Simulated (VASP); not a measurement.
# Ir (Fm-3m) in VASP: single point with r2SCAN+rVV10

Aim: the single point of Ir with r2SCAN+rVV10.

Everything below comes from runs of VASP 6.6.1. Logs are shortened: lines on timing, memory, paths and dates and some standing lists are left out, and cuts for length are marked.

**1. The cell of the first run**

It takes space group Fm-3m (No. 225, cubic). Conventional cell: a = 3.834 Å, b = 3.834 Å, c = 3.834 Å, α = 90.00°, β = 90.00°, γ = 90.00°. Ir (site symmetry m-3m) has 12 Ir at 2.71 Å within 3.6 Å.

**2. Single point, r2SCAN+rVV10**

POSCAR reads:

```
Ir
1.0
    0.0000000000      1.9169260229      1.9169260229
    1.9169260229      0.0000000000      1.9169260229
    1.9169260229      1.9169260229      0.0000000000
Ir
1
Direct
    0.0000000000      0.0000000000      0.0000000000
```

INCAR.step1 reads:

```
SYSTEM = Ir
  PREC = Accurate
  ENCUT = 550
  ISMEAR = 0
  SIGMA = 0.1
  LREAL = .False.
  LASPH = .True.
  NELM = 120
  NBANDS = 10
  GGA = PE
  ALGO = Normal
  EDIFF = 1E-5
  LWAVE = .True.
  LCHARG = .False.
  GGA_COMPAT = .False.
```

INCAR.step2 reads:

```
SYSTEM = Ir
  PREC = Accurate
  ENCUT = 550
  EDIFF = 1E-6
  ISMEAR = 0
  SIGMA = 0.1
  LREAL = .False.
  LASPH = .True.
  NELM = 120
  ALGO = Normal
  ISIF = 2
  LWAVE = .False.
  LCHARG = .True.
  METAGGA = R2SCAN
  LMIXTAU = .True.
  LUSE_VDW = .True.
  IVDW_NL = 2
  BPARAM = 11.95
  CPARAM = 0.0093
  LELF = .True.
  LVHAR = .True.
  NBANDS = 10
  ISTART = 1
  GGA_COMPAT = .False.
```

KPOINTS reads:

```
Automatic mesh
0
Gamma
  18 18 18
  0 0 0
```

Potentials or basis: VASP PAW PBE potentials, release 64 (Ir).

Started as:

```bash
cat potpaw_PBE.64/Ir/POTCAR > POTCAR
cp INCAR.step1 INCAR
mpirun -np 1 vasp_std > vasp.out
cp INCAR.step2 INCAR
mpirun -np 1 vasp_std > vasp.out
```

OUTCAR:

```text
SYSTEM = Ir
   PREC = Accurate
   ENCUT = 550
   EDIFF = 1E-6
   ISMEAR = 0
   LREAL = .False.
   LASPH = .True.
   NELM = 120
   ISIF = 2
   METAGGA = R2SCAN
   IVDW_NL = 2
   BPARAM = 11.95
   ISTART = 1

 ion  position               nearest neighbor table
   1  0.000  0.000  0.000-

  LATTYP: Found a face centered cubic cell.
 ALAT       =     3.8338520458

  Lattice vectors:

 A1 = (   0.0000000000,   1.9169260229,   1.9169260229)
 A2 = (   1.9169260229,   0.0000000000,   1.9169260229)
 A3 = (   1.9169260229,   1.9169260229,   0.0000000000)

Analysis of symmetry for initial positions (statically):
=====================================================================
 Subroutine PRICEL returns:
 Original cell was already a primitive cell.

 Routine SETGRP: Setting up the symmetry group for a
 face centered cubic supercell.

 Subroutine GETGRP returns: Found 48 space group operations
 (whereof 48 operations were pure point group operations)
 out of a pool of 48 trial point group operations.

The static configuration has the point symmetry O_h .

Analysis of symmetry for dynamics (positions and initial velocities):
=====================================================================
 Subroutine PRICEL returns:
 Original cell was already a primitive cell.

 Routine SETGRP: Setting up the symmetry group for a
 face centered cubic supercell.

 Subroutine GETGRP returns: Found 48 space group operations
 (whereof 48 operations were pure point group operations)
 out of a pool of 48 trial point group operations.

The dynamic configuration has the point symmetry O_h .

 Subroutine INISYM returns: Found 48 space group operations
 (whereof 48 operations are pure point group operations),
 and found     1 'primitive' translations

----------------------------------------------------------------------------------------

                                     Primitive cell

  volume of cell :      14.0879

  direct lattice vectors                    reciprocal lattice vectors
     0.000000000  1.916926023  1.916926023    -0.260834270  0.260834270  0.260834270
     1.916926023  0.000000000  1.916926023     0.260834270 -0.260834270  0.260834270
     1.916926023  1.916926023  0.000000000     0.260834270  0.260834270 -0.260834270

  length of vectors
     2.710942780  2.710942780  2.710942780     0.451778208  0.451778208  0.451778208

  position of ions in fractional coordinates (direct lattice)
     0.000000000  0.000000000  0.000000000

  ion indices of the primitive-cell ions
   primitive index   ion index
                 1           1

----------------------------------------------------------------------------------------

 KPOINTS: Automatic mesh

Automatic generation of k-mesh.
 Grid dimensions read from file:
 generate k-points for:   18   18   18

 Generating k-lattice:

  Cartesian coordinates                     Fractional coordinates (reciprocal lattice)
    -0.014490793  0.014490793  0.014490793     0.055555556  0.000000000  0.000000000
     0.014490793 -0.014490793  0.014490793     0.000000000  0.055555556  0.000000000
     0.014490793  0.014490793 -0.014490793     0.000000000  0.000000000  0.055555556

  Length of vectors
     0.025098789  0.025098789  0.025098789

  Shift w.r.t. Gamma in fractional coordinates (k-lattice)
     0.000000000  0.000000000  0.000000000

 Subroutine IBZKPT returns following result:
 ===========================================

 Found    195 irreducible k-points:

 Following reciprocal coordinates:
            Coordinates               Weight
  0.000000  0.000000  0.000000      1.000000
  0.055556  0.000000  0.000000      8.000000
  0.111111  0.000000  0.000000      8.000000
  0.166667  0.000000  0.000000      8.000000
  0.222222  0.000000  0.000000      8.000000
  0.277778  0.000000  0.000000      8.000000
[... 16 lines left out ...]
 -0.277778  0.055556  0.000000     24.000000
 -0.222222  0.055556  0.000000     24.000000
 [... further k-points ...]
   k-points           NKPTS =    195   k-points in BZ     NKDIM =    195   number of bands    NBANDS=     10
   number of dos      NEDOS =    301   number of ions     NIONS =      1
   total plane-waves  NPLWV =  13824
   dimension x,y,z NGX =    24 NGY =   24 NGZ =   24
   dimension x,y,z NGXF=    48 NGYF=   48 NGZF=   48
   ions per type =               1
   NGX,Y,Z   is equivalent  to a cutoff of  14.72, 14.72, 14.72 a.u.
   NGXF,Y,Z  is equivalent  to a cutoff of  29.44, 29.44, 29.44 a.u.
 SYSTEM =  Ir
   PREC   = accura    normal or accurate (medium, high low for compatibility)
   ISTART =      1    job   : 0-new  1-cont  2-samecut
   ICHARG =      0    charge: 1-file 2-atom 10-const
   ISPIN  =      1    spin polarized calculation?
   LNONCOLLINEAR =      F non collinear calculations
   LSORBIT =      F    spin-orbit coupling
   LASPH  =      T    aspherical Exc in radial PAW
   ENCUT  =  550.0 eV  40.42 Ry    6.36 a.u.   5.18  5.18  5.18*2*pi/ulx,y,z
   NELM   =    120;   NELMIN=  2; NELMDL=  0     # of ELM steps
   EDIFF  = 0.1E-05   stopping-criterion for ELM
   LREAL  =      F    real-space projection
   EDIFFG = 0.1E-04   stopping-criterion for IOM
   NSW    =      0    number of steps for IOM
   IBRION =     -1    ionic relax: 0-MD 1-quasi-New 2-CG
   NFREE  =      0    steps in history (QN), initial steepest desc. (CG)
   ISIF   =      2    stress and relaxation
   ISYM   =      2    0-nonsym 1-usesym 2-fastsym
   POTIM  = 0.5000    time-step for ionic-motion
   TEBEG  =    0.0;   TEEND  =   0.0 temperature during run
   PSTRESS=    0.0 pullay stress
   NELECT =       9.0000    total number of electrons
   NUPDOWN=      -1.0000    fix difference up-down
   EMIN   =  10.00;   EMAX   =-10.00  energy-range for DOS
   EFERMI =   0.00;   METHOD = LEGACY
   ISMEAR =     0;   SIGMA  =   0.10  broadening in eV -4-tet -1-fermi 0-gaus
   EFERMI_NEDOS =   21; number of points for ismear=-14 and -15
   IALGO  =     38    algorithm
   IMIX   =      4    mixing-type and parameters
     AMIX     =   0.40;   BMIX     =  1.00
     AMIX_MAG =   1.60;   BMIX_MAG =  1.00
  volume/ion in A,a.u.               =      14.09        95.07
  Fermi-wavevector in a.u.,A,eV,Ry     =   1.409961  2.664439 27.048232  1.987989
  Thomas-Fermi vector in A             =   2.531963
   LORBIT       =      0    0 simple, 1 ext, 2 COOP (PROOUT), +10 PAW based schemes
   METAGGA = R2SCAN    functional components
   LHFCALC =     F    Hartree Fock is set to
   AEXX    =    0.0000 exact exchange contribution
   IVDW_NL    =     2    kernel type
   BPARAM     =11.9500
   IVDW    =     0    specifies the selected vdW correction
   LEPSILON=     F    determine dielectric tensor
   LRPA    =     F    only Hartree local field effects (RPA)
 non-spin polarized calculation
 Gauss-broadening in eV      SIGMA  =   0.10
  energy-cutoff  :      550.00
  volume of cell :       14.09
 maximum number of plane-waves:       424
 NGX is ok and might be reduce to    24

 number of electron       9.0000000 magnetization

 Free energy of the ion-electron system (eV)
  ---------------------------------------------------
  ext. energy  EPLUGINS =         0.00000000
  ---------------------------------------------------
  free energy    TOTEN  =       -52.24340561 eV

  energy without entropy =      -52.23853371  energy(sigma->0) =      -52.24096966

 E-fermi :  10.2970     XC(G=0): -15.3758

 val. band max:       10.2865643798   @ k =   0.3333   0.1111   0.0556
 cond. band min:      10.2981371336   @ k =   0.5000   0.2222   0.1111
 fundamental gap:      0.0115727539
 Fermi energy:        10.2970163313

 k-point     1 :       0.0000    0.0000    0.0000
  band No.  band energies     occupation
      1      -1.3497      2.00000
      2       6.2211      2.00000
      3       6.2211      2.00000
      4       6.2211      2.00000
      5       8.9559      2.00000
      6       8.9559      2.00000
      7      25.3210      0.00000
      8      31.2092      0.00000
      9      31.2092      0.00000
     10      31.2092      0.00000

 k-point     2 :       0.0556    0.0000    0.0000
  band No.  band energies     occupation
      1      -1.2052      2.00000
      2       6.1424      2.00000
      3       6.2842      2.00000
      4       6.2842      2.00000
      5       8.9152      2.00000
      6       8.9152      2.00000
      7      25.5694      0.00000
      8      30.4630      0.00000
      9      31.4433      0.00000
     10      31.4433      0.00000

 k-point     3 :       0.1111    0.0000    0.0000
  band No.  band energies     occupation
      1      -0.7869      2.00000
      2       5.9405      2.00000
      3       6.4485      2.00000
      4       6.4485      2.00000
      5       8.8274      2.00000
      6       8.8274      2.00000
      7      26.2506      0.00000
      8      28.9648      0.00000
      9      32.1234      0.00000
     10      32.1234      0.00000

 k-point     4 :       0.1667    0.0000    0.0000
  band No.  band energies     occupation
      1      -0.1468      2.00000
      2       5.7122      2.00000
      3       6.6291      2.00000
      4       6.6291      2.00000
      5       8.7991      2.00000
      6       8.7991      2.00000
      7      27.0431      0.00000
      8      27.4539      0.00000
      9      33.1828      0.00000
     10      33.1828      0.00000
[... 222 lines left out ...]
 k-point    22 :      -0.3333    0.0556    0.0000
  band No.  band energies     occupation
      1       1.8422      2.00000
      2       6.2798      2.00000
      3       6.4223      2.00000
      4       6.7680      2.00000
      5       9.8635      2.00000
      6      10.8056      0.00000
      7      21.5985      0.00000
      8      26.4297      0.00000
      9      32.0311      0.00000
     10      34.2067      0.00000

 k-point    23 :      -0.2778    0.0556    0.0000
  band No.  band energies     occupation
      1       1.5568      2.00000
      2       5.8823      2.00000
      3       6.5120      2.00000
      4       6.6209      2.00000
      5       9.2030      2.00000
      6      10.1585      1.94994
      7      23.5199      0.00000
      8      27.4134      0.00000
      9      33.1083      0.00000
     10      35.2985      0.00000

 k-point    24 :      -0.2222    0.0556    0.0000
  band No.  band energies     occupation
      1       0.9676      2.00000
      2       5.5145      2.00000
      3       6.6768      2.00000
      4       6.7743      2.00000
      5       8.6804      2.00000
      6       9.5808      2.00000
      7      25.2552      0.00000
      8      28.0242      0.00000
      9      33.4010      0.00000
     10      34.7841      0.00000

 [... further k-points ...]

------------------------ aborting loop because EDIFF is reached ----------------------------------------

  FORCE on cell =-STRESS in cart. coord.  units (eV):
  Direction    XX          YY          ZZ          XY          YZ          ZX
  --------------------------------------------------------------------------------------
  -------------------------------------------------------------------------------------
  Total        0.3451884      0.3451884      0.3451884     -0.0000000      0.0000000      0.0000000
  in kB       39.2573310     39.2573310     39.2573310     -0.0000000      0.0000000      0.0000000
  external PRESSURE =      39.2573310 kB  Pullay stress =       0.0000000 kB

 VOLUME and BASIS-vectors are now :
 -----------------------------------------------------------------------------
  energy-cutoff  :      550.00
  volume of cell :       14.09
      direct lattice vectors                 reciprocal lattice vectors
     0.000000000  1.916926023  1.916926023    -0.260834270  0.260834270  0.260834270
     1.916926023  0.000000000  1.916926023     0.260834270 -0.260834270  0.260834270
     1.916926023  1.916926023  0.000000000     0.260834270  0.260834270 -0.260834270

 POSITION                                       TOTAL-FORCE (eV/Angst)
 -----------------------------------------------------------------------------------
      0.00000      0.00000      0.00000         0.000000      0.000000      0.000000
 -----------------------------------------------------------------------------------
    total drift:                               -0.000000      0.000000      0.000000

  FREE ENERGIE OF THE ION-ELECTRON SYSTEM (eV)
  ---------------------------------------------------
  free  energy   TOTEN  =       -52.2434056084 eV

  energy  without entropy=      -52.2385337145  energy(sigma->0) =      -52.24096966
```

Run time: 1.9 min. Hardware: 1 thread of Intel Xeon 8481C, shared host; peak memory 0.24 GiB.

Results:

* Free energy: -52.2434 eV
* Pressure: 3.9 GPa
* Band gap on the k mesh: zero (an odd number of electrons rules out a gap without spin polarisation)

Caveat: the cell stands under pressure; the PAW data sets were made with another functional, which shifts forces and pressure a little; spin-orbit coupling is left out, which moves the levels of the heavy elements.
